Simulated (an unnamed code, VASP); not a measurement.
Cd4InO: VASP beside the unnamed code

```
Cd In O
1.0
     0.00000    4.13487    4.13487
     4.13487    0.00000    4.13487
     4.13487    4.13487    0.00000
Cd In O
4 1 1
Direct
  0.21014 0.59662 0.59662
  0.59662 0.59662 0.59662
  0.59662 0.21014 0.59662
  0.59662 0.59662 0.21014
  0.00000 0.00000 0.00000
  0.50000 0.50000 0.50000
```

Change from the starting cell: species swapped into the CsBH4 type (F-43m, No. 216).

Alike in both runs: task relaxation of cell and atoms; functional PBE; k mesh 4 × 4 × 4; occupations gaussian, width 0.1 eV; no spin polarisation.

```csv
,VASP,unnamed code
version,VASP 6.6.1,unnamed code
potentials or method,"VASP PAW PBE potentials, release 64 (Cd, In_d, O), cutoff 600 eV","scalar-relativistic, plane waves, PAW"
valence electrons in the cell,67,99
```

VASP gave:

```
gap on the k mesh at the Fermi level, each at its own relaxed structure (eV) : none
relaxed volume (Å³/atom)                                                     : 45.86
relaxed length of the cell vector where the two differ most in proportion (Å)              : 7.301
```

Estimate the unnamed code's values.

gap on the k mesh at the Fermi level, each at its own relaxed structure (eV): none; relaxed volume (Å³/atom): 31.13; relaxed length of the cell vector where the two differ most in proportion (Å): 6.417.

A gap of «none» marks a metal or a gap that the smearing closes. One of these differences is far larger than is usual between the two programs; its cause wasn't traced. VASP's potentials hold 67 valence electrons a cell and the unnamed code's 99, so a difference there can come from the potentials and not from the codes.

Noted on VASP's run: the volume moved by over 15 %.

Run times:

- unnamed code: 75 s of wall time on 1 thread of an Intel Xeon at 2.7 GHz, started by `dft run input.yaml --threads 1 --pin off --max-ram 2560MiB --backend cpu --events-out ev --progress --plain --runs-dir out`.

Each run was timed once on a shared host, so it is rough. The unnamed code's time covers its whole relaxation, of 11 steps. The unnamed code was a development build. These times show the scale of the cost.
